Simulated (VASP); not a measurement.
Crystal: Ba.

```xyz
1
Lattice="-2.5000 2.5000 2.5000 2.5000 -2.5000 2.5000 2.5000 2.5000 -2.5000" Properties=species:S:1:pos:R:3 pbc="T T T"
Ba    0.0000    0.0000    0.0000
```

```yaml
Program: VASP 6.6.1
Task: relaxation of cell and atoms
Functional: BLYP
Potentials_or_basis: VASP PAW PBE potentials, release 64 (Ba_sv)
Cutoff: 600 eV
k_mesh: 9 × 9 × 9
Occupations: fermi-dirac, width 0.1 eV
Spin: no spin polarisation
```

At the start: pressure 0.6 GPa; volume 62.50 Å³/atom.

Problem. How do energy, volume and symmetry change on relaxing?

Solution. Over 4 steps the energy falls by 8.5 meV/atom and the volume is 66.95 Å³/atom (+7.1 %); space group Im-3m (No. 229, to 0.1 Å) before and after.

Step by step:
```tsv
step	energy change (eV)	largest force (eV/Å)	pressure (GPa)	volume (Å³)
1	0.0000	0.0000	0.63	62.50
2	-0.0065	0.0000	0.29	64.75
3	-0.0085	0.0000	0.03	66.72
4	-0.0085	0.0000	0.00	66.95
```

Final structure:
```
Ba
1.0
    -2.55799    2.55799    2.55799
     2.55799   -2.55799    2.55799
     2.55799    2.55799   -2.55799
Ba
1
Direct
  0.00000 0.00000 0.00000
```

Caveat: the PAW data sets were made with another functional, which shifts forces and pressure a little.

The BLYP cell relaxation behind this took 2.8 min of wall time on one MPI rank of virtual AMD Turin. Launch command: `mpirun -np 1 vasp_std > vasp.out`. The host was shared with other jobs, which can slow a run.
